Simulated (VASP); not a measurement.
# CuI (Cmcm) in VASP: single point with HSE06

Aim: the single point of CuI with HSE06.

Everything below comes from runs of VASP 6.6.1. Logs are shortened: lines on timing, memory, paths and dates and some standing lists are left out, and cuts for length are marked.

## 1. The cell of the first run

Symmetry: Cmcm, No. 63, orthorhombic system. The conventional cell has a = 6.978 Å, b = 7.156 Å, c = 4.304 Å, α = 90.00°, β = 90.00°, γ = 90.00°. Within 3.3 Å of Cu (site symmetry m2m) lie 2 Cu at 2.46 Å and 3 I at 2.57 to 2.60 Å. Within 3.4 Å of I (site symmetry m2m) lie 3 Cu at 2.57 to 2.60 Å.

## 2. Single point, HSE06 (strain -0.4%)

Input file POSCAR:

```
CuI
1.0
    3.4890302590     -3.5780618125      0.0000000000
    3.4890302590      3.5780618125      0.0000000000
    0.0000000000      0.0000000000      4.3038571491
Cu I
2 2
Direct
    0.4163836768      0.5836163232      0.7500000000
    0.5836163232      0.4163836768      0.2500000000
    0.7794249981      0.2205750019      0.7500000000
    0.2205750019      0.7794249981      0.2500000000
```

Input file INCAR.step1:

```
PREC = Accurate ; ENCUT = 520
EDIFF = 1E-5 ; ISMEAR = 0
SIGMA = 0.01 ; LREAL = F
LASPH = T ; NELM = 100
ALGO = Normal ; ISIF = 2
LWAVE = T ; GGA = PE
NBANDS = 26 ; KPAR = 2
```

Input file INCAR.step2:

```
PREC = Accurate ; ENCUT = 520
EDIFF = 1E-6 ; ISMEAR = 0
SIGMA = 0.01 ; LREAL = F
LASPH = T ; NELM = 100
ALGO = Normal ; ISIF = 2
LWAVE = F ; LCHARG = T
GGA = PE ; LHFCALC = T
HFSCREEN = 0.2079 ; PRECFOCK = Normal
LVHAR = T ; ISTART = 1
NBANDS = 26 ; KPAR = 2
```

Input file KPOINTS:

```
Automatic mesh
0
Gamma
  4 4 4
```

Potentials or basis: VASP PAW PBE potentials, release 64 (Cu, I).

The run is started by

```console
> cat potpaw_PBE.64/Cu/POTCAR potpaw_PBE.64/I/POTCAR > POTCAR
> cp INCAR.step1 INCAR
> mpirun -np 2 vasp_std > vasp.out
> cp INCAR.step2 INCAR
> mpirun -np 2 vasp_std > vasp.out
```

OUTCAR:

```text
PREC = Accurate
   ENCUT = 520
   EDIFF = 1E-6
   ISMEAR = 0
   LREAL = F
   LASPH = T
   NELM = 100
   ISIF = 2
   GGA = PE
   LHFCALC = T
   HFSCREEN = 0.2079
   PRECFOCK = Normal
   ISTART = 1

 ion  position               nearest neighbor table
   1  0.416  0.584  0.750-   2 2.46   2 2.46   4 2.57   4 2.57   3 2.60
   2  0.584  0.416  0.250-   1 2.46   1 2.46   3 2.57   3 2.57   4 2.60
   3  0.779  0.221  0.750-   2 2.57   2 2.57   1 2.60
   4  0.221  0.779  0.250-   1 2.57   1 2.57   2 2.60

  LATTYP: Found a base centered orthorhombic cell.
 ALAT       =     6.9780605180
 B/A-ratio  =     1.0255175642
 C/A-ratio  =     0.6167698228

  Lattice vectors:

 A1 = (   3.4890302590,  -3.5780618125,   0.0000000000)
 A2 = (   3.4890302590,   3.5780618125,   0.0000000000)
 A3 = (   0.0000000000,   0.0000000000,   4.3038571491)

Analysis of symmetry for initial positions (statically):
=====================================================================
 Subroutine PRICEL returns:
 Original cell was already a primitive cell.

 Routine SETGRP: Setting up the symmetry group for a
 base centered orthorhombic supercell.

 Subroutine GETGRP returns: Found  8 space group operations
 (whereof  4 operations were pure point group operations)
 out of a pool of  8 trial point group operations.

The static configuration has the point symmetry C_2h.
 The point group associated with its full space group is D_2h.

Analysis of symmetry for dynamics (positions and initial velocities):
=====================================================================
 Subroutine PRICEL returns:
 Original cell was already a primitive cell.

 Routine SETGRP: Setting up the symmetry group for a
 base centered orthorhombic supercell.

 Subroutine GETGRP returns: Found  8 space group operations
 (whereof  4 operations were pure point group operations)
 out of a pool of  8 trial point group operations.

The dynamic configuration has the point symmetry C_2h.
 The point group associated with its full space group is D_2h.

 Subroutine INISYM returns: Found  8 space group operations
 (whereof  4 operations are pure point group operations),
 and found     1 'primitive' translations

----------------------------------------------------------------------------------------

                                     Primitive cell

  volume of cell :     107.4584

  direct lattice vectors                    reciprocal lattice vectors
     3.489030259 -3.578061813  0.000000000     0.143306295 -0.139740459  0.000000000
     3.489030259  3.578061813  0.000000000     0.143306295  0.139740459  0.000000000
     0.000000000  0.000000000  4.303857149     0.000000000  0.000000000  0.232349719

  length of vectors
     4.997585265  4.997585265  4.303857149     0.200160161  0.200160161  0.232349719

  position of ions in fractional coordinates (direct lattice)
     0.416383677  0.583616323  0.750000000
     0.583616323  0.416383677  0.250000000
     0.779424998  0.220575002  0.750000000
     0.220575002  0.779424998  0.250000000

  ion indices of the primitive-cell ions
   primitive index   ion index
                 1           1
                 2           2
                 3           3
                 4           4

----------------------------------------------------------------------------------------

 KPOINTS: Automatic mesh

Automatic generation of k-mesh.
 Grid dimensions read from file:
 generate k-points for:    4    4    4

 Generating k-lattice:

  Cartesian coordinates                     Fractional coordinates (reciprocal lattice)
     0.035826574 -0.034935115  0.000000000     0.250000000 -0.000000000  0.000000000
     0.035826574  0.034935115  0.000000000    -0.000000000  0.250000000  0.000000000
     0.000000000  0.000000000  0.058087430     0.000000000  0.000000000  0.250000000

  Length of vectors
     0.050040040  0.050040040  0.058087430

  Shift w.r.t. Gamma in fractional coordinates (k-lattice)
     0.000000000  0.000000000  0.000000000

 Subroutine IBZKPT returns following result:
 ===========================================

 Found     21 irreducible k-points:

 Following reciprocal coordinates:
            Coordinates               Weight
  0.000000  0.000000  0.000000      1.000000
  0.250000  0.000000  0.000000      4.000000
  0.500000  0.000000  0.000000      2.000000
  0.250000  0.250000  0.000000      2.000000
  0.500000  0.250000  0.000000      4.000000
 -0.250000  0.250000  0.000000      2.000000
[... 13 lines left out ...]
 -0.250000  0.250000  0.500000      2.000000
  0.500000  0.500000  0.500000      1.000000
   k-points           NKPTS =     21   k-points in BZ     NKDIM =     64   number of bands    NBANDS=     26
   number of dos      NEDOS =    301   number of ions     NIONS =      4
   total plane-waves  NPLWV =  51200
   dimension x,y,z NGX =    40 NGY =   40 NGZ =   32
   dimension x,y,z NGXF=    80 NGYF=   80 NGZF=   64
   ions per type =               2   2
   NGX,Y,Z   is equivalent  to a cutoff of  13.31, 13.31, 12.36 a.u.
   NGXF,Y,Z  is equivalent  to a cutoff of  26.61, 26.61, 24.72 a.u.
 SYSTEM =  unknown system
   PREC   = accura    normal or accurate (medium, high low for compatibility)
   ISTART =      1    job   : 0-new  1-cont  2-samecut
   ICHARG =      0    charge: 1-file 2-atom 10-const
   ISPIN  =      1    spin polarized calculation?
   LNONCOLLINEAR =      F non collinear calculations
   LSORBIT =      F    spin-orbit coupling
   LASPH  =      T    aspherical Exc in radial PAW
   ENCUT  =  520.0 eV  38.22 Ry    6.18 a.u.   9.29  9.29  8.00*2*pi/ulx,y,z
   NELM   =    100;   NELMIN=  2; NELMDL=  0     # of ELM steps
   EDIFF  = 0.1E-05   stopping-criterion for ELM
   LREAL  =      F    real-space projection
   EDIFFG = 0.1E-04   stopping-criterion for IOM
   NSW    =      0    number of steps for IOM
   IBRION =     -1    ionic relax: 0-MD 1-quasi-New 2-CG
   NFREE  =      0    steps in history (QN), initial steepest desc. (CG)
   ISIF   =      2    stress and relaxation
   ISYM   =      3    0-nonsym 1-usesym 2-fastsym
   POTIM  = 0.5000    time-step for ionic-motion
   TEBEG  =    0.0;   TEEND  =   0.0 temperature during run
   PSTRESS=    0.0 pullay stress
   NELECT =      36.0000    total number of electrons
   NUPDOWN=      -1.0000    fix difference up-down
   EMIN   =  10.00;   EMAX   =-10.00  energy-range for DOS
   EFERMI =   0.00;   METHOD = LEGACY
   ISMEAR =     0;   SIGMA  =   0.01  broadening in eV -4-tet -1-fermi 0-gaus
   EFERMI_NEDOS =   21; number of points for ismear=-14 and -15
   IALGO  =     38    algorithm
   IMIX   =      1    mixing-type and parameters
     AMIX     =   0.40;   BMIX     =  1.00
     AMIX_MAG =   1.60;   BMIX_MAG =  1.00
  volume/ion in A,a.u.               =      26.86       181.29
  Fermi-wavevector in a.u.,A,eV,Ry     =   1.137005  2.148627 17.589330  1.292779
  Thomas-Fermi vector in A             =   2.273710
   LORBIT       =      0    0 simple, 1 ext, 2 COOP (PROOUT), +10 PAW based schemes
   GGA     = PE    functional components
   LHFCALC =     T    Hartree Fock is set to
   PRECFOCK=normal    Normal, Fast or Accurate (Low or Medium for compatibility)
   ENCUT4O =  -1.0   cutoff for four orbital integrals eV
   NKREDX  =     1    reduce k-point grid by
   NKREDY  =     1    reduce k-point grid by
   NKREDZ  =     1    reduce k-point grid by
   AEXX    =    0.2500 exact exchange contribution
   HFSCREEN=    0.2079 screening length (either q_TF or 0.3 A-1)
   HFSCREENC=   0.2079 screening length for correlation (either q_TF or 0.3 A-1)
   ENCUTFOCK=  -1.0 apply spherical cutoff to Coloumb kernel
   IVDW    =     0    specifies the selected vdW correction
   LEPSILON=     F    determine dielectric tensor
   LRPA    =     F    only Hartree local field effects (RPA)
 non-spin polarized calculation
 Gauss-broadening in eV      SIGMA  =   0.01
  energy-cutoff  :      520.00
  volume of cell :      107.46
 maximum number of plane-waves:      2904
 NGX is ok and might be reduce to    40

 number of electron      35.9999995 magnetization

 Free energy of the ion-electron system (eV)
  ---------------------------------------------------
  ext. energy  EPLUGINS =         0.00000000
  ---------------------------------------------------
  free energy    TOTEN  =       -12.51044067 eV

  energy without entropy =      -12.51044067  energy(sigma->0) =      -12.51044067

 E-fermi :   4.1487     XC(G=0):  -7.5918

 val. band max:        4.0978030118   @ k =   0.0000   0.0000   0.0000
 cond. band min:       6.2439936854   @ k =   0.0000   0.0000   0.0000
 fundamental gap:      2.1461906736
 Fermi energy:         4.1486939382

 k-point     1 :       0.0000    0.0000    0.0000
  band No.  band energies     occupation
      1     -10.9669      2.00000
      2      -9.8340      2.00000
      3      -1.7755      2.00000
      4      -0.7141      2.00000
      5      -0.5695      2.00000
      6      -0.4501      2.00000
[... 18 lines left out ...]
     25      13.1482      0.00000
     26      14.0399      0.00000

 k-point     2 :       0.2500    0.0000    0.0000
  band No.  band energies     occupation
      1     -10.8038      2.00000
      2      -9.9985      2.00000
      3      -1.6905      2.00000
      4      -0.8754      2.00000
      5      -0.6588      2.00000
      6      -0.4257      2.00000
[... 18 lines left out ...]
     25      13.2779      0.00000
     26      13.8358      0.00000

 k-point     3 :       0.5000    0.0000    0.0000
  band No.  band energies     occupation
      1     -10.4215      2.00000
      2     -10.3834      2.00000
      3      -1.4736      2.00000
      4      -1.1895      2.00000
      5      -0.7522      2.00000
      6      -0.2212      2.00000
[... 18 lines left out ...]
     25      12.7156      0.00000
     26      12.8110      0.00000

 k-point     4 :       0.2500    0.2500    0.0000
  band No.  band energies     occupation
      1     -10.7023      2.00000
      2     -10.0572      2.00000
      3      -2.1409      2.00000
      4      -0.6955      2.00000
      5      -0.5888      2.00000
      6      -0.2644      2.00000
[... 18 lines left out ...]
     25      12.4102      0.00000
     26      13.0660      0.00000

 k-point     5 :       0.5000    0.2500    0.0000
  band No.  band energies     occupation
      1     -10.4195      2.00000
      2     -10.3171      2.00000
      3      -2.1073      2.00000
      4      -0.8231      2.00000
      5      -0.7366      2.00000
      6      -0.6166      2.00000
[... 18 lines left out ...]
     25      12.3451      0.00000
     26      12.6984      0.00000

 k-point     6 :      -0.2500    0.2500    0.0000
  band No.  band energies     occupation
      1     -10.6431      2.00000
      2     -10.1356      2.00000
      3      -1.5444      2.00000
      4      -1.1034      2.00000
      5      -0.7755      2.00000
      6      -0.7680      2.00000
[... 340 lines left out ...]
 k-point    18 :       0.2500    0.2500    0.5000
  band No.  band energies     occupation
      1     -10.1422      2.00000
      2     -10.1422      2.00000
      3      -1.7742      2.00000
      4      -1.7742      2.00000
      5      -0.5106      2.00000
      6      -0.5106      2.00000
[... 18 lines left out ...]
     25      12.5971      0.00000
     26      12.5971      0.00000

 k-point    19 :       0.5000    0.2500    0.5000
  band No.  band energies     occupation
      1     -10.1130      2.00000
      2     -10.1130      2.00000
      3      -1.9068      2.00000
      4      -1.9068      2.00000
      5      -0.4697      2.00000
      6      -0.4697      2.00000
[... 18 lines left out ...]
     25      14.3842      0.00000
     26      14.3842      0.00000

 k-point    20 :      -0.2500    0.2500    0.5000
  band No.  band energies     occupation
      1     -10.1406      2.00000
      2     -10.1406      2.00000
      3      -1.9661      2.00000
      4      -1.9661      2.00000
      5      -0.3764      2.00000
      6      -0.3764      2.00000
[... 18 lines left out ...]
     25      12.9437      0.00000
     26      12.9437      0.00000

 k-point    21 :       0.5000    0.5000    0.5000
  band No.  band energies     occupation
      1     -10.0893      2.00000
      2     -10.0893      2.00000
      3      -1.5740      2.00000
      4      -1.5740      2.00000
      5      -0.6746      2.00000
      6      -0.6746      2.00000
[... 18 lines left out ...]
     25      13.9866      0.00000
     26      13.9866      0.00000

------------------------ aborting loop because EDIFF is reached ----------------------------------------

  FORCE on cell =-STRESS in cart. coord.  units (eV):
  Direction    XX          YY          ZZ          XY          YZ          ZX
  --------------------------------------------------------------------------------------
  -------------------------------------------------------------------------------------
  Total        1.0975164      1.4035774      2.4298504      0.0000000      0.0000000      0.0000000
  in kB       16.3636873     20.9269788     36.2284454      0.0000000      0.0000000      0.0000000
  external PRESSURE =      24.5063705 kB  Pullay stress =       0.0000000 kB

 VOLUME and BASIS-vectors are now :
 -----------------------------------------------------------------------------
  energy-cutoff  :      520.00
  volume of cell :      107.46
      direct lattice vectors                 reciprocal lattice vectors
     3.489030259 -3.578061813  0.000000000     0.143306295 -0.139740459  0.000000000
     3.489030259  3.578061813  0.000000000     0.143306295  0.139740459  0.000000000
     0.000000000  0.000000000  4.303857149     0.000000000  0.000000000  0.232349719

 POSITION                                       TOTAL-FORCE (eV/Angst)
 -----------------------------------------------------------------------------------
      3.48903      0.59837      3.22789         0.000000      0.182232      0.000000
      3.48903     -0.59837      1.07596         0.000000     -0.182232      0.000000
      3.48903     -1.99960      3.22789         0.000000     -0.020277      0.000000
      3.48903      1.99960      1.07596         0.000000      0.020277     -0.000000
 -----------------------------------------------------------------------------------
    total drift:                               -0.000001      0.000000      0.000000

  FREE ENERGIE OF THE ION-ELECTRON SYSTEM (eV)
  ---------------------------------------------------
  free  energy   TOTEN  =       -12.5104406743 eV

  energy  without entropy=      -12.5104406743  energy(sigma->0) =      -12.51044067
```

It took 62 min on 2 MPI ranks of Intel Xeon Platinum 8259CL at 2.50GHz (Skylake/Cascade Lake), shared host; peak memory 0.39 GiB.

Results:

```yaml
Free_energy: -12.5104 eV
Pressure: 2.5 GPa
Largest_force: 0.182 eV/Å
Band_gap_on_the_k_mesh: 2.15 eV
```

Forces in eV/Å, atoms in the order of the input:
```
Cu   0.000  0.182  0.000
Cu   0.000 -0.182  0.000
I    0.000 -0.020  0.000
I    0.000  0.020  0.000
```

Stress tensor (GPa, compression positive):
```
1.64 0.00 0.00
0.00 2.09 0.00
0.00 0.00 3.62
```

Levels at points of the mesh, in eV from the valence-band top:
```
           k point  band 16  band 17  band 18  band 19  band 20  band 21
(0.00, 0.00, 0.00)    -1.69    -0.97     0.00     2.15     2.52     3.37
(0.50, 0.00, 0.00)    -1.79    -1.72    -0.69     3.89     4.45     4.78
(0.50, 0.50, 0.00)    -1.16    -0.79    -0.39     2.73     4.01     5.03
(0.00, 0.00, 0.50)    -2.54    -1.98    -1.98     4.97     4.97     5.10
(0.50, 0.00, 0.50)    -2.55    -1.56    -1.56     3.15     3.15     4.56
(0.50, 0.50, 0.50)    -2.58    -2.28    -2.28     5.51     5.51     6.26
```

Caveat: the cell differs from its parent crystal (strain -0.4%); the PAW data sets were made with another functional, which shifts forces and pressure a little; spin-orbit coupling is left out, which moves the levels of the heavy elements.
